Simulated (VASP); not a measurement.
# Bi (Im-3m) in VASP: further runs, part 3 of 3

VASP 6.6.1. The steps go on from the part before.

## (5) Electric field gradients, PBE (32.93 Å³/atom)

This run uses another cell than the first one, of 32.93 Å³/atom.

INCAR

```
SYSTEM = Bi
ALGO     = Normal         ! electronic algorithm
EDIFF    = 1E-8           ! SCF threshold, eV
ENCUT    = 520            ! plane-wave cutoff, eV
GGA      = PE             ! functional
ISIF     = 2              ! what is computed and relaxed
ISMEAR   = -1             ! smearing method
LASPH    = .True.         ! aspherical terms in the spheres
LCHARG   = .False.        ! write CHGCAR
LEFG     = .True.       
LREAL    = .False.        ! projectors in reciprocal space
LWAVE    = .False.        ! write WAVECAR
NBANDS   = 14             ! bands
NELM     = 60             ! most SCF steps
PREC     = Accurate       ! precision mode
SIGMA    = 0.08           ! smearing width, eV
```

KPOINTS

```
k-points
0
Gamma
  13 13 13
  0 0 0
```

POSCAR

```
Bi
1.0
   -2.0191776696      2.0191776696      2.0191776696
    2.0191776696     -2.0191776696      2.0191776696
    2.0191776696      2.0191776696     -2.0191776696
Bi
1
Direct
    0.0000000000      0.0000000000      0.0000000000
```

Potentials or basis: VASP PAW PBE potentials, release 64 (Bi_d).

Run with:

```bash
$ cat potpaw_PBE.64/Bi_d/POTCAR > POTCAR
$ mpirun -np 1 vasp_std > vasp.out
```

OUTCAR:

```text
SYSTEM = Bi
   EDIFF = 1E-8
   ENCUT = 520
   GGA = PE
   ISIF = 2
   ISMEAR = -1
   LASPH = .True.
   LREAL = .False.
   NELM = 60
   PREC = Accurate

 ion  position               nearest neighbor table
   1  0.000  0.000  0.000-

  LATTYP: Found a body centered cubic cell.
 ALAT       =     4.0383553392

  Lattice vectors:

 A1 = (  -2.0191776696,   2.0191776696,   2.0191776696)
 A2 = (   2.0191776696,  -2.0191776696,   2.0191776696)
 A3 = (   2.0191776696,   2.0191776696,  -2.0191776696)

Analysis of symmetry for initial positions (statically):
=====================================================================
 Subroutine PRICEL returns:
 Original cell was already a primitive cell.

 Routine SETGRP: Setting up the symmetry group for a
 body centered cubic supercell.

 Subroutine GETGRP returns: Found 48 space group operations
 (whereof 48 operations were pure point group operations)
 out of a pool of 48 trial point group operations.

The static configuration has the point symmetry O_h .

Analysis of symmetry for dynamics (positions and initial velocities):
=====================================================================
 Subroutine PRICEL returns:
 Original cell was already a primitive cell.

 Routine SETGRP: Setting up the symmetry group for a
 body centered cubic supercell.

 Subroutine GETGRP returns: Found 48 space group operations
 (whereof 48 operations were pure point group operations)
 out of a pool of 48 trial point group operations.

The dynamic configuration has the point symmetry O_h .

 Subroutine INISYM returns: Found 48 space group operations
 (whereof 48 operations are pure point group operations),
[... 162 lines left out ...]
     12      17.6856      0.00000
     13      17.6856      0.00000
     14      18.5625      0.00000
[... 377 lines left out ...]
      1     -15.7822      2.00000
      2     -15.7469      2.00000
      3     -15.6752      2.00000
      4     -15.6678      2.00000
      5     -15.6455      2.00000
      6      -4.2534      2.00000
      7       5.0086      2.00000
      8       8.5357      0.00000
      9       9.7820      0.00000
     10      15.3306      0.00000
     11      16.4022      0.00000
     12      18.4993      0.00000
     13      19.3966      0.00000
     14      21.3468      0.00000

 [... further k-points ...]

------------------------ aborting loop because EDIFF is reached ----------------------------------------

  FORCE on cell =-STRESS in cart. coord.  units (eV):
  Direction    XX          YY          ZZ          XY          YZ          ZX
  --------------------------------------------------------------------------------------
  -------------------------------------------------------------------------------------
  Total       -0.3983797     -0.3983797     -0.3983797     -0.0000000      0.0000000      0.0000000
  in kB      -19.3831435    -19.3831435    -19.3831435     -0.0000000      0.0000000      0.0000000
  external PRESSURE =     -19.3831435 kB  Pullay stress =       0.0000000 kB

 VOLUME and BASIS-vectors are now :
 -----------------------------------------------------------------------------
  energy-cutoff  :      520.00
  volume of cell :       32.93
      direct lattice vectors                 reciprocal lattice vectors
    -2.019177670  2.019177670  2.019177670     0.000000000  0.247625559  0.247625559
     2.019177670 -2.019177670  2.019177670     0.247625559  0.000000000  0.247625559
     2.019177670  2.019177670 -2.019177670     0.247625559  0.247625559  0.000000000

 POSITION                                       TOTAL-FORCE (eV/Angst)
 -----------------------------------------------------------------------------------
      0.00000      0.00000      0.00000        -0.000000      0.000000     -0.000000
 -----------------------------------------------------------------------------------
    total drift:                               -0.000000     -0.000000     -0.000000

  FREE ENERGIE OF THE ION-ELECTRON SYSTEM (eV)
  ---------------------------------------------------
  free  energy   TOTEN  =        -3.7585285313 eV

  energy  without entropy=       -3.7454633031  energy(sigma->0) =       -3.75199592

 Electric field gradients (V/A^2)
---------------------------------------------------------------------
 ion       V_xx      V_yy      V_zz      V_xy      V_xz      V_yz
---------------------------------------------------------------------
   1      -0.000    -0.000    -0.000     0.001     0.001     0.001
---------------------------------------------------------------------

 Electric field gradients after diagonalization (V/A^2)
 (convention: |V_zz| > |V_xx| > |V_yy|)
----------------------------------------------------------------------
 ion       V_xx      V_yy      V_zz     asymmetry (V_yy - V_xx)/ V_zz
----------------------------------------------------------------------
   1      -0.001    -0.001     0.003       0.000
----------------------------------------------------------------------

           NMR quadrupolar parameters

 Cq : quadrupolar parameter    Cq=e*Q*V_zz/h
 eta: asymmetry parameters     (V_yy - V_xx)/ V_zz
 Q  : nuclear electric quadrupole moment in mb (millibarn)
----------------------------------------------------------------------
 ion       Cq(MHz)       eta       Q (mb)
----------------------------------------------------------------------
   1       0.000       0.000       1.000
----------------------------------------------------------------------
```

Wall time 14 s (1 thread of Intel Xeon 6975P-C (Granite Rapids), shared host); peak memory 0.18 GiB.

Results:

```
Free energy                             : -3.7585 eV
Pressure                                : -1.9 GPa
Band gap on the k mesh                  : zero (an odd number of electrons rules out a gap without spin polarisation)
Largest electric field gradient by atom : zero within the noise of the run
```

Levels at points of the mesh, in eV from the Fermi level:
| k point | band 4 | band 5 | band 6 | band 7 | band 8 | band 9 | band 10 | band 11 |
| --- | --- | --- | --- | --- | --- | --- | --- | --- |
| (0.00, 0.00, 0.00) | -22.87 | -22.87 | -13.12 | 4.75 | 4.75 | 4.75 | 8.45 | 10.48 |

Caveat: spin-orbit coupling is left out, which moves the levels of the heavy elements.

## (6) Overview

```tsv
cell	gap on the mesh (eV)	pressure (GPa)
a = 3.429 Å, angles 109.5°, 1 atom	none	1.1
a = 3.452 Å, angles 109.5°, 1 atom	none	0.0
a = 3.475 Å, angles 109.5°, 1 atom	none	-1.0
a = 3.497 Å, angles 109.5°, 1 atom	none	-1.9
```

Alike in all rows: task electric field gradients; level PBE; potentials or basis VASP PAW PBE potentials, release 64 (Bi_d); no spin polarisation; k mesh 13 × 13 × 13; cutoff (eV) 520; smearing fermi-dirac 0.08 eV.

Caveats: spin-orbit coupling is left out, which moves the levels of the heavy elements.

Absolute energies hang on the potentials; compare differences alone.
